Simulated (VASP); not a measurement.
# MgSnSb2 (P3m1) in VASP: further runs, part 2 of 2

VASP 6.6.1. Earlier steps stand in the parts before.

### Step 4. Relaxation of cell and atoms, PBEsol

This run uses another cell than the first one, of 35.88 Å³/atom.

The input, INCAR:

```
SYSTEM = MgSnSb2
ALGO = Normal
EDIFF = 1E-7
EDIFFG = -0.005
ENCUT = 600
GGA = PS
GGA_COMPAT = .False.
IBRION = 2
ISIF = 3
ISMEAR = -1
LASPH = .True.
LCHARG = .False.
LREAL = .False.
LWAVE = .False.
NELM = 120
NELMIN = 4
NSW = 80
PREC = Accurate
SIGMA = 0.02
```

The input, KPOINTS:

```
k-points
0
Gamma
  6 6 4
  0 0 0
```

The input, POSCAR:

```
MgSnSb2
1.0
    4.6825172486      0.0000000000      0.0000000000
   -2.3412586243      4.0551788910      0.0000000000
    0.0000000000      0.0000000000      7.5581334865
Mg Sn Sb
1 1 2
Direct
    0.3333333333      0.6666666667     -0.0318712497
    0.6666666667      0.3333333333      0.5237682578
    0.3333333333      0.6666666667      0.3631133004
    0.6666666667      0.3333333333      0.8949896915
```

Potentials or basis: VASP PAW PBE potentials, release 64 (Mg, Sn_d, Sb).

Command:

```
cat potpaw_PBE.64/Mg/POTCAR potpaw_PBE.64/Sn_d/POTCAR potpaw_PBE.64/Sb/POTCAR > POTCAR
mpirun -np 1 vasp_std > vasp.out
```

OUTCAR:

```text
SYSTEM = MgSnSb2
   EDIFF = 1E-7
   EDIFFG = -0.005
   ENCUT = 600
   GGA = PS
   IBRION = 2
   ISIF = 3
   ISMEAR = -1
   LASPH = .True.
   LREAL = .False.
   NELM = 120
   NELMIN = 4
   NSW = 80
   PREC = Accurate

 ion  position               nearest neighbor table
   1  0.333  0.667  0.968-   4 2.76   4 2.76   4 2.76   3 2.99
   2  0.667  0.333  0.524-   4 2.81   3 2.96   3 2.96   3 2.96
   3  0.333  0.667  0.363-   2 2.96   2 2.96   2 2.96   1 2.99
   4  0.667  0.333  0.895-   1 2.76   1 2.76   1 2.76   2 2.81

  LATTYP: Found a hexagonal cell.
 ALAT       =     4.6825172486
 C/A-ratio  =     1.6141175964

  Lattice vectors:

 A1 = (   4.6825172486,   0.0000000000,   0.0000000000)
 A2 = (  -2.3412586243,   4.0551788910,   0.0000000000)
 A3 = (   0.0000000000,   0.0000000000,   7.5581334865)

Analysis of symmetry for initial positions (statically):
=====================================================================
 Subroutine PRICEL returns:
 Original cell was already a primitive cell.

 Routine SETGRP: Setting up the symmetry group for a
 hexagonal supercell.

 Subroutine GETGRP returns: Found  6 space group operations
 (whereof  6 operations were pure point group operations)
 out of a pool of 24 trial point group operations.

The static configuration has the point symmetry C_3v.

Analysis of symmetry for dynamics (positions and initial velocities):
=====================================================================
 Subroutine PRICEL returns:
 Original cell was already a primitive cell.

 Routine SETGRP: Setting up the symmetry group for a
 hexagonal supercell.

 Subroutine GETGRP returns: Found  6 space group operations
 (whereof  6 operations were pure point group operations)
 out of a pool of 24 trial point group operations.

The dynamic configuration has the point symmetry C_3v.

 Subroutine INISYM returns: Found  6 space group operations
 (whereof  6 operations are pure point group operations),
 and found     1 'primitive' translations

[... 118 lines left out ...]
  volume/ion in A,a.u.               =      35.88       242.13
  Fermi-wavevector in a.u.,A,eV,Ry     =   0.926328  1.750505 11.674927  0.858083
  Thomas-Fermi vector in A             =   2.052278
   LORBIT       =      0    0 simple, 1 ext, 2 COOP (PROOUT), +10 PAW based schemes
   GGA     = PS    functional components
   LHFCALC =     F    Hartree Fock is set to
   AEXX    =    0.0000 exact exchange contribution
   IVDW    =     0    specifies the selected vdW correction
   LEPSILON=     F    determine dielectric tensor
   LRPA    =     F    only Hartree local field effects (RPA)
 conjugate gradient relaxation of ions
 non-spin polarized calculation
  energy-cutoff  :      600.00
  volume of cell :      143.52
 maximum number of plane-waves:      4830
 NGX is ok and might be reduce to    40
   NGX = 19   NGY = 19   NGZ = 31

--------------------------------------- Ionic step        1  -------------------------------------------

 number of electron      26.0000003 magnetization

 Free energy of the ion-electron system (eV)
  ---------------------------------------------------
  ext. energy  EPLUGINS =         0.00000000
  ---------------------------------------------------
  free energy    TOTEN  =       -15.21033842 eV

  energy without entropy =      -15.20903700  energy(sigma->0) =      -15.20968771

------------------------ aborting loop because EDIFF is reached ----------------------------------------

  FORCE on cell =-STRESS in cart. coord.  units (eV):
  Direction    XX          YY          ZZ          XY          YZ          ZX
  --------------------------------------------------------------------------------------
  -------------------------------------------------------------------------------------
  Total       -1.2424183     -1.2424183     -1.4162503      0.0000000      0.0000000      0.0000000
  in kB      -13.8699359    -13.8699359    -15.8105373      0.0000000      0.0000000      0.0000000
  external PRESSURE =     -14.5168031 kB  Pullay stress =       0.0000000 kB
[... 95 lines left out ...]
  FREE ENERGIE OF THE ION-ELECTRON SYSTEM (eV)
  ---------------------------------------------------
  free  energy   TOTEN  =       -15.2369200303 eV

  energy  without entropy=      -15.2356234644  energy(sigma->0) =      -15.23627175

[... ionic steps 4 to 14 ...]

--------------------------------------- Ionic step       15  -------------------------------------------

 number of electron      26.0000001 magnetization

------------------------ aborting loop because EDIFF is reached ----------------------------------------
[... 71 lines left out ...]
--------------------------------------- Ionic step       17  -------------------------------------------

 number of electron      26.0000001 magnetization

 Free energy of the ion-electron system (eV)
  ---------------------------------------------------
  ext. energy  EPLUGINS =         0.00000000
  ---------------------------------------------------
  free energy    TOTEN  =       -15.23760303 eV

  energy without entropy =      -15.23626881  energy(sigma->0) =      -15.23693592

 E-fermi :   3.8907     XC(G=0):  -8.4543

 val. band max:        3.8783028534   @ k =   0.0000   0.0000   0.2500
 cond. band min:       4.0022605219   @ k =   0.0000   0.3333   0.2500
 fundamental gap:      0.1239576685
 Fermi energy:         3.8906630776

 k-point     1 :       0.0000    0.0000    0.0000
  band No.  band energies     occupation
      1     -17.7576      2.00000
      2     -17.7576      2.00000
      3     -17.7360      2.00000
      4     -17.7130      2.00000
      5     -17.7130      2.00000
      6      -6.9268      2.00000
[... 500 lines left out ...]
  FREE ENERGIE OF THE ION-ELECTRON SYSTEM (eV)
  ---------------------------------------------------
  free  energy   TOTEN  =       -15.2376030345 eV

  energy  without entropy=      -15.2362688075  energy(sigma->0) =      -15.23693592

 reached required accuracy - stopping structural energy minimisation
```

CONTCAR:

```text
MgSnSb2
   1.00000000000000
     4.6263680532382070   -0.0000000000000000    0.0000000000000000
    -2.3131840266191035    4.0065522614127058   -0.0000000000000000
     0.0000000000000000   -0.0000000000000000    7.4265891830555821
  Mg              Sn              Sb
     1     1     2
Direct
     0.3333333332999970    0.6666666667000030    0.9682589246269416
     0.6666666667000030    0.3333333332999970    0.5232311503693143
     0.3333333332999970    0.6666666667000030    0.3623697495686097
     0.6666666667000030    0.3333333332999970    0.8961401754351345

  0.00000000E+00  0.00000000E+00  0.00000000E+00
  0.00000000E+00  0.00000000E+00  0.00000000E+00
  0.00000000E+00  0.00000000E+00  0.00000000E+00
  0.00000000E+00  0.00000000E+00  0.00000000E+00
```

Run time: 4.6 min. Hardware: 1 thread of Intel Xeon 6975P-C (Granite Rapids), shared host; peak memory 0.38 GiB.

What came out:

```yaml
Free_energy: -15.2376 eV
Relaxed_volume: 34.41 Å³/atom
Relaxed_cell: a = 4.626 Å, b = 4.626 Å, c = 7.427 Å, α = 90.00°, β = 90.00°, γ = 120.00°
Space_group_after_relaxing_to_0.1_Å: P3m1 (No. 156)
Energy_gained_by_relaxing: 6.8 meV/atom
Ionic_steps: 17
Pressure_after_relaxing: 0.0 GPa
Largest_force_after_relaxing: 0.004 eV/Å
Band_gap_on_the_k_mesh: zero (bands 13 and 14 overlap by 0.25 eV)
```

Forces in eV/Å, atoms in the order of the input:
```
Mg   0.000  0.000 -0.003
Sn   0.000  0.000  0.004
Sb   0.000  0.000 -0.002
Sb   0.000  0.000  0.000
```

Step by step:
```csv
step,energy change (eV),largest force (eV/Å),pressure (GPa),volume (Å³)
1,0.0000,0.0917,-1.45,143.52
2,-0.0255,0.0948,0.31,136.87
3,-0.0266,0.0605,-0.01,137.95
4,-0.0266,0.0571,-0.04,138.06
5,-0.0269,0.0370,-0.03,137.97
6,-0.0270,0.0239,-0.04,137.85
7,-0.0272,0.0087,0.02,137.64
8,-0.0272,0.0107,0.03,137.61
9,-0.0272,0.0089,0.00,137.70
10,-0.0272,0.0093,-0.01,137.71
11,-0.0272,0.0081,-0.01,137.71
12,-0.0272,0.0074,-0.01,137.71
13,-0.0272,0.0121,-0.01,137.70
14,-0.0272,0.0108,-0.01,137.69
15,-0.0273,0.0085,0.01,137.65
16,-0.0273,0.0080,0.01,137.64
17,-0.0273,0.0045,0.00,137.66
```

Final structure:
```
Mg Sn Sb
1.0
     4.62637    0.00000    0.00000
    -2.31318    4.00655    0.00000
     0.00000    0.00000    7.42659
Mg Sn Sb
1 1 2
Cartesian
  0.0000 2.6710 7.1909
  2.3132 1.3355 3.8858
  0.0000 2.6710 2.6912
  2.3132 1.3355 6.6553
```

Levels at points of the mesh, in eV from the Fermi level:
```tsv
k point	band 11	band 12	band 13	band 14	band 15	band 16
(0.00, 0.00, 0.00)	-1.18	-0.19	0.12	0.12	2.13	2.13
(0.50, 0.00, 0.00)	-2.48	-2.01	-0.52	0.44	2.72	2.98
(0.00, 0.00, 0.50)	-1.28	-0.15	-0.15	-0.13	2.27	2.27
(0.50, 0.00, 0.50)	-2.17	-1.36	-0.90	0.30	1.27	2.79
```

Caveat: the PAW data sets were made with another functional, which shifts forces and pressure a little; spin-orbit coupling is left out, which moves the levels of the heavy elements.

### Step 5. The runs side by side

| task | level | cell | cutoff (eV) | gap on the mesh (eV) | pressure (GPa) | relaxed volume (Å³/atom) |
| --- | --- | --- | --- | --- | --- | --- |
| single point | r2SCAN | a = 4.629, b = 4.629, c = 7.525 Å, angles 90.0, 90.0, 120.0°, 4 atoms, atomic positions A | 660 | none | 0.1 | - |
| relaxation of cell and atoms | PBE | relaxed from a = 4.495, b = 4.495, c = 7.340 Å, angles 90.0, 90.0, 120.0°, 4 atoms, atomic positions B | 600 | none | 0.0 | 35.90 |
| relaxation of cell and atoms | PBEsol | relaxed from a = 4.683, b = 4.683, c = 7.558 Å, angles 90.0, 90.0, 120.0°, 4 atoms, atomic positions C | 600 | none | 0.0 | 34.41 |

Alike in all rows: potentials or basis VASP PAW PBE potentials, release 64 (Mg, Sn_d, Sb); no spin polarisation; k mesh 6 × 6 × 4; smearing fermi-dirac 0.02 eV.

Caveats: spin-orbit coupling is left out, which moves the levels of the heavy elements; the PAW data sets were made with another functional, which shifts forces and pressure a little (at least some runs).

Total energies depend on the potentials used, so only differences within one code and one set of settings carry meaning.
